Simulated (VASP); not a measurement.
# Pt (Fm-3m) in VASP: further runs

Runs on Pt. Level: LDA. Tasks: single point, relaxation of cell and atoms.

Program: VASP 6.6.1. These are calculated values, not measurements. Logs are shortened: lines on timing, memory, paths and dates and some standing lists are left out, and cuts for length are marked.

## 1. The cell of the first run

The structure is cubic, space group Fm-3m (No. 225). The conventional cell has a = 3.922 Å, b = 3.922 Å, c = 3.922 Å, α = 90.00°, β = 90.00°, γ = 90.00°. Within 3.7 Å of Pt (site symmetry m-3m) lie 12 Pt at 2.77 Å.

## 2. Single point, LDA

INCAR reads:

```
PREC = Accurate ; ENCUT = 500
EDIFF = 1E-6 ; ISMEAR = 0
SIGMA = 0.1 ; LREAL = False
LASPH = True ; NELM = 120
ALGO = Normal ; ISIF = 2
LWAVE = False ; LCHARG = False
NBANDS = 11 ; GGA_COMPAT = False
```

KPOINTS reads:

```
regular mesh
0
Gamma
  8 8 8
```

POSCAR reads:

```
Pt
1.0
    0.0000000000      1.9609000000      1.9609000000
    1.9609000000      0.0000000000      1.9609000000
    1.9609000000      1.9609000000      0.0000000000
Pt
1
Direct
    0.0000000000      0.0000000000      0.0000000000
```

Potentials or basis: VASP PAW LDA potentials, release 64 (Pt).

Launch:

```
$ cat potpaw_LDA.64/Pt/POTCAR > POTCAR
$ mpirun -np 1 vasp_std > vasp.out
```

OUTCAR:

```text
PREC = Accurate
   ENCUT = 500
   EDIFF = 1E-6
   ISMEAR = 0
   LREAL = False
   LASPH = True
   NELM = 120
   ISIF = 2

 ion  position               nearest neighbor table
   1  0.000  0.000  0.000-

  LATTYP: Found a face centered cubic cell.
 ALAT       =     3.9218000000

  Lattice vectors:

 A1 = (   0.0000000000,   1.9609000000,   1.9609000000)
 A2 = (   1.9609000000,   0.0000000000,   1.9609000000)
 A3 = (   1.9609000000,   1.9609000000,   0.0000000000)

Analysis of symmetry for initial positions (statically):
=====================================================================
 Subroutine PRICEL returns:
 Original cell was already a primitive cell.

 Routine SETGRP: Setting up the symmetry group for a
 face centered cubic supercell.

 Subroutine GETGRP returns: Found 48 space group operations
 (whereof 48 operations were pure point group operations)
 out of a pool of 48 trial point group operations.

The static configuration has the point symmetry O_h .

Analysis of symmetry for dynamics (positions and initial velocities):
=====================================================================
 Subroutine PRICEL returns:
 Original cell was already a primitive cell.

 Routine SETGRP: Setting up the symmetry group for a
 face centered cubic supercell.

 Subroutine GETGRP returns: Found 48 space group operations
 (whereof 48 operations were pure point group operations)
 out of a pool of 48 trial point group operations.

The dynamic configuration has the point symmetry O_h .

 Subroutine INISYM returns: Found 48 space group operations
 (whereof 48 operations are pure point group operations),
 and found     1 'primitive' translations

----------------------------------------------------------------------------------------

                                     Primitive cell

  volume of cell :      15.0798

  direct lattice vectors                    reciprocal lattice vectors
     0.000000000  1.960900000  1.960900000    -0.254984956  0.254984956  0.254984956
     1.960900000  0.000000000  1.960900000     0.254984956 -0.254984956  0.254984956
     1.960900000  1.960900000  0.000000000     0.254984956  0.254984956 -0.254984956

  length of vectors
     2.773131374  2.773131374  2.773131374     0.441646899  0.441646899  0.441646899

  position of ions in fractional coordinates (direct lattice)
     0.000000000  0.000000000  0.000000000

  ion indices of the primitive-cell ions
   primitive index   ion index
                 1           1

----------------------------------------------------------------------------------------

 KPOINTS: regular mesh

Automatic generation of k-mesh.
 Grid dimensions read from file:
 generate k-points for:    8    8    8

 Generating k-lattice:

  Cartesian coordinates                     Fractional coordinates (reciprocal lattice)
    -0.031873119  0.031873119  0.031873119     0.125000000  0.000000000  0.000000000
     0.031873119 -0.031873119  0.031873119     0.000000000  0.125000000  0.000000000
     0.031873119  0.031873119 -0.031873119     0.000000000  0.000000000  0.125000000

  Length of vectors
     0.055205862  0.055205862  0.055205862

  Shift w.r.t. Gamma in fractional coordinates (k-lattice)
     0.000000000  0.000000000  0.000000000

 Subroutine IBZKPT returns following result:
 ===========================================

 Found     29 irreducible k-points:

 Following reciprocal coordinates:
            Coordinates               Weight
  0.000000  0.000000  0.000000      1.000000
  0.125000  0.000000  0.000000      8.000000
  0.250000  0.000000  0.000000      8.000000
  0.375000  0.000000  0.000000      8.000000
  0.500000  0.000000  0.000000      4.000000
  0.125000  0.125000  0.000000      6.000000
[... 16 lines left out ...]
  0.500000  0.250000  0.125000     48.000000
 -0.375000  0.250000  0.125000     24.000000
 [... further k-points ...]
   k-points           NKPTS =     29   k-points in BZ     NKDIM =     29   number of bands    NBANDS=     11
   number of dos      NEDOS =    301   number of ions     NIONS =      1
   total plane-waves  NPLWV =   8000
   dimension x,y,z NGX =    20 NGY =   20 NGZ =   20
   dimension x,y,z NGXF=    40 NGYF=   40 NGZF=   40
   ions per type =               1
   NGX,Y,Z   is equivalent  to a cutoff of  11.99, 11.99, 11.99 a.u.
   NGXF,Y,Z  is equivalent  to a cutoff of  23.98, 23.98, 23.98 a.u.
 SYSTEM =  unknown system
   PREC   = accura    normal or accurate (medium, high low for compatibility)
   ISTART =      0    job   : 0-new  1-cont  2-samecut
   ICHARG =      2    charge: 1-file 2-atom 10-const
   ISPIN  =      1    spin polarized calculation?
   LNONCOLLINEAR =      F non collinear calculations
   LSORBIT =      F    spin-orbit coupling
   LASPH  =      T    aspherical Exc in radial PAW
   ENCUT  =  500.0 eV  36.75 Ry    6.06 a.u.   5.06  5.06  5.06*2*pi/ulx,y,z
   NELM   =    120;   NELMIN=  2; NELMDL= -5     # of ELM steps
   EDIFF  = 0.1E-05   stopping-criterion for ELM
   LREAL  =      F    real-space projection
   EDIFFG = 0.1E-04   stopping-criterion for IOM
   NSW    =      0    number of steps for IOM
   IBRION =     -1    ionic relax: 0-MD 1-quasi-New 2-CG
   NFREE  =      0    steps in history (QN), initial steepest desc. (CG)
   ISIF   =      2    stress and relaxation
   ISYM   =      2    0-nonsym 1-usesym 2-fastsym
   POTIM  = 0.5000    time-step for ionic-motion
   TEBEG  =    0.0;   TEEND  =   0.0 temperature during run
   PSTRESS=    0.0 pullay stress
   NELECT =      10.0000    total number of electrons
   NUPDOWN=      -1.0000    fix difference up-down
   EMIN   =  10.00;   EMAX   =-10.00  energy-range for DOS
   EFERMI =   0.00;   METHOD = LEGACY
   ISMEAR =     0;   SIGMA  =   0.10  broadening in eV -4-tet -1-fermi 0-gaus
   EFERMI_NEDOS =   21; number of points for ismear=-14 and -15
   IALGO  =     38    algorithm
   IMIX   =      4    mixing-type and parameters
     AMIX     =   0.40;   BMIX     =  1.00
     AMIX_MAG =   1.60;   BMIX_MAG =  1.00
  volume/ion in A,a.u.               =      15.08       101.76
  Fermi-wavevector in a.u.,A,eV,Ry     =   1.427609  2.697791 27.729605  2.038068
  Thomas-Fermi vector in A             =   2.547760
   LORBIT       =      0    0 simple, 1 ext, 2 COOP (PROOUT), +10 PAW based schemes
   GGA     = CA    functional components
   LHFCALC =     F    Hartree Fock is set to
   AEXX    =    0.0000 exact exchange contribution
   IVDW    =     0    specifies the selected vdW correction
   LEPSILON=     F    determine dielectric tensor
   LRPA    =     F    only Hartree local field effects (RPA)
 non-spin polarized calculation
 Gauss-broadening in eV      SIGMA  =   0.10
  energy-cutoff  :      500.00
  volume of cell :       15.08
 maximum number of plane-waves:       392
   NGX = 11   NGY = 11   NGZ = 11

 number of electron      10.0000001 magnetization

 Free energy of the ion-electron system (eV)
  ---------------------------------------------------
  ext. energy  EPLUGINS =         0.00000000
  ---------------------------------------------------
  free energy    TOTEN  =        -7.49197520 eV

  energy without entropy =       -7.48298495  energy(sigma->0) =       -7.48748008

 E-fermi :  11.0738     XC(G=0): -13.6932

 val. band max:       10.9237013539   @ k =  -0.3750   0.3750   0.0000
 cond. band min:      11.0780637268   @ k =  -0.2500   0.1250   0.0000
 fundamental gap:      0.1543623728
 Fermi energy:        11.0737717270

 k-point     1 :       0.0000    0.0000    0.0000
  band No.  band energies     occupation
      1       0.8957      2.00000
      2       7.2938      2.00000
      3       7.2938      2.00000
      4       7.2938      2.00000
      5       9.4803      2.00000
      6       9.4803      2.00000
      7      25.7699      0.00000
      8      30.6881      0.00000
      9      30.6881      0.00000
     10      30.6881      0.00000
     11      36.1501      0.00000

 k-point     2 :       0.1250    0.0000    0.0000
  band No.  band energies     occupation
      1       1.5069      2.00000
      2       7.0528      2.00000
      3       7.5141      2.00000
      4       7.5141      2.00000
      5       9.3784      2.00000
      6       9.3784      2.00000
      7      26.6664      0.00000
      8      28.2581      0.00000
      9      31.6324      0.00000
     10      31.6324      0.00000
     11      37.3840      0.00000

 k-point     3 :       0.2500    0.0000    0.0000
  band No.  band energies     occupation
      1       2.9388      2.00000
      2       6.9553      2.00000
      3       7.6747      2.00000
      4       7.6747      2.00000
      5       9.6514      2.00000
      6       9.6514      2.00000
      7      24.4302      0.00000
      8      27.5164      0.00000
      9      33.7404      0.00000
     10      33.7404      0.00000
     11      34.6213      0.00000

 k-point     4 :       0.3750    0.0000    0.0000
  band No.  band energies     occupation
      1       3.7227      2.00000
      2       7.3997      2.00000
      3       7.3997      2.00000
      4       8.6304      2.00000
      5      10.6105      2.00000
      6      10.6105      2.00000
      7      19.9037      0.00000
      8      26.0342      0.00000
      9      31.4594      0.00000
     10      31.4594      0.00000
     11      37.5589      0.00000

 k-point     5 :       0.5000    0.0000    0.0000
  band No.  band energies     occupation
      1       3.7659      2.00000
      2       7.2425      2.00000
      3       7.2425      2.00000
      4      10.6607      2.00000
      5      11.1480      0.29360
      6      11.1480      0.29359
      7      16.9443      0.00000
      8      25.3373      0.00000
      9      30.0329      0.00000
     10      30.0329      0.00000
     11      39.5879      0.00000
[... 211 lines left out ...]
 k-point    21 :       0.5000    0.5000    0.0000
  band No.  band energies     occupation
      1       4.0284      2.00000
      2       4.4665      2.00000
      3      11.1284      0.43980
      4      11.5927      0.00000
      5      11.5927      0.00000
      6      12.9043      0.00000
      7      19.9861      0.00000
      8      22.4772      0.00000
      9      22.4772      0.00000
     10      31.3386      0.00000
     11      34.6493      0.00000

 k-point    22 :       0.3750    0.2500    0.1250
  band No.  band energies     occupation
      1       4.2225      2.00000
      2       5.9789      2.00000
      3       7.2932      2.00000
      4       8.9599      2.00000
      5       9.0655      2.00000
      6      11.1289      0.43532
      7      24.6370      0.00000
      8      26.8746      0.00000
      9      29.0888      0.00000
     10      31.3394      0.00000
     11      35.3551      0.00000

 k-point    23 :       0.5000    0.2500    0.1250
  band No.  band energies     occupation
      1       5.0292      2.00000
      2       6.4950      2.00000
      3       6.7722      2.00000
      4       8.6795      2.00000
      5      10.3624      2.00000
      6      13.0435      0.00000
      7      20.3843      0.00000
      8      25.5133      0.00000
      9      27.3631      0.00000
     10      31.5809      0.00000
     11      35.4017      0.00000

 k-point    24 :      -0.3750    0.2500    0.1250
  band No.  band energies     occupation
      1       5.0470      2.00000
      2       6.2864      2.00000
      3       7.6544      2.00000
      4       8.4152      2.00000
      5      10.9117      1.97806
      6      15.5566      0.00000
      7      16.6171      0.00000
      8      25.8329      0.00000
      9      26.2300      0.00000
     10      30.2490      0.00000
     11      37.3155      0.00000

 [... further k-points ...]

------------------------ aborting loop because EDIFF is reached ----------------------------------------

  FORCE on cell =-STRESS in cart. coord.  units (eV):
  Direction    XX          YY          ZZ          XY          YZ          ZX
  --------------------------------------------------------------------------------------
  -------------------------------------------------------------------------------------
  Total       -0.5814157     -0.5814157     -0.5814157      0.0000000      0.0000000      0.0000000
  in kB      -61.7733318    -61.7733318    -61.7733318      0.0000000      0.0000000      0.0000000
  external PRESSURE =     -61.7733318 kB  Pullay stress =       0.0000000 kB

 VOLUME and BASIS-vectors are now :
 -----------------------------------------------------------------------------
  energy-cutoff  :      500.00
  volume of cell :       15.08
      direct lattice vectors                 reciprocal lattice vectors
     0.000000000  1.960900000  1.960900000    -0.254984956  0.254984956  0.254984956
     1.960900000  0.000000000  1.960900000     0.254984956 -0.254984956  0.254984956
     1.960900000  1.960900000  0.000000000     0.254984956  0.254984956 -0.254984956

 POSITION                                       TOTAL-FORCE (eV/Angst)
 -----------------------------------------------------------------------------------
      0.00000      0.00000      0.00000         0.000000      0.000000      0.000000
 -----------------------------------------------------------------------------------
    total drift:                                0.000000      0.000000      0.000000

  FREE ENERGIE OF THE ION-ELECTRON SYSTEM (eV)
  ---------------------------------------------------
  free  energy   TOTEN  =        -7.4919752014 eV

  energy  without entropy=       -7.4829849548  energy(sigma->0) =       -7.48748008
```

It took 2.8 s on 1 thread of Intel Xeon 8481C, shared host; peak memory 0.12 GiB.

What came out:

```yaml
Free_energy: -7.4920 eV
Pressure: -6.2 GPa
Band_gap_on_the_k_mesh: zero (bands 5 and 6 overlap by 2.22 eV)
```

Caveat: the cell stands under tension; spin-orbit coupling is left out, which moves the levels of the heavy elements.

## 3. Relaxation of cell and atoms, LDA, target pressure 241 GPa, at which the enthalpy is minimised

This run uses another cell than the first one, of 10.58 Å³/atom.

INCAR reads:

```
SYSTEM = Pt
PREC = Accurate
ENCUT = 500
EDIFF = 1E-7
ISMEAR = 0
SIGMA = 0.1
LREAL = .False.
LASPH = .True.
NELM = 120
ALGO = Normal
ISIF = 3
LWAVE = .False.
LCHARG = .False.
IBRION = 2
NSW = 100
EDIFFG = -0.002
PSTRESS = 2410.0
GGA_COMPAT = .False.
NELMIN = 4
```

KPOINTS reads:

```
regular mesh
0
Gamma
  20 20 20
  0 0 0
```

POSCAR reads:

```
Pt
1.0
    0.0000000000      1.7426269404      1.7426269404
    1.7426269404      0.0000000000      1.7426269404
    1.7426269404      1.7426269404      0.0000000000
Pt
1
Direct
    0.0000000000      0.0000000000      0.0000000000
```

Potentials or basis: VASP PAW LDA potentials, release 64 (Pt).

Launch:

```
$ cat potpaw_LDA.64/Pt/POTCAR > POTCAR
$ mpirun -np 1 vasp_std > vasp.out
```

It took 44 s on 1 thread of Intel Xeon 8481C, shared host; peak memory 0.15 GiB.

The run converged. Its results:

| Item | Value |
| --- | --- |
| Free energy | -5.2639 eV |
| Relaxed volume | 10.62 Å³/atom |
| Relaxed cell | a = 2.468 Å, b = 2.468 Å, c = 2.468 Å, α = 60.00°, β = 60.00°, γ = 60.00° |
| Space group after relaxing (to 0.1 Å) | Fm-3m (No. 225) |
| Energy change on relaxing (the run minimises the enthalpy) | -60.0 meV/atom |
| Ionic steps | 4 |
| Pressure after relaxing | 241.0 GPa |
| Band gap on the k mesh | zero (bands 5 and 6 overlap by 4.15 eV) |

The path:
```
step  energy change (eV)  largest force (eV/Å)  pressure (GPa)  volume (Å³)
   1              0.0000                0.0000          245.98        10.58
   2             -0.6896                0.0000          187.45        11.10
   3             -0.0614                0.0000          240.88        10.62
   4             -0.0600                0.0000          240.99        10.62
```

Final structure:
```
Pt
1.0
     0.00000    1.74479    1.74479
     1.74479    0.00000    1.74479
     1.74479    1.74479    0.00000
Pt
1
Direct
  0.00000 0.00000 0.00000
```

Levels at points of the mesh, in eV from the Fermi level:
```
           k point  band 2  band 3  band 4  band 5  band 6  band 7  band 8  band 9
(0.00, 0.00, 0.00)   -6.71   -6.71   -6.71   -2.88   -2.88   12.59   19.69   19.69
(0.50, 0.00, 0.00)   -6.89   -6.89   -1.90    0.13    0.13    9.27   12.35   20.74
(0.50, 0.50, 0.00)  -11.47    0.11    0.98    0.98    1.29   12.29   12.29   13.66
```

Caveat: the cell is relaxed towards a set pressure, so the run minimises the enthalpy, not the energy; spin-orbit coupling is left out, which moves the levels of the heavy elements.

(Part 1 of 2 ends here.)

The gap in the log of VASP goes by the Fermi energy; the results here count the filled bands.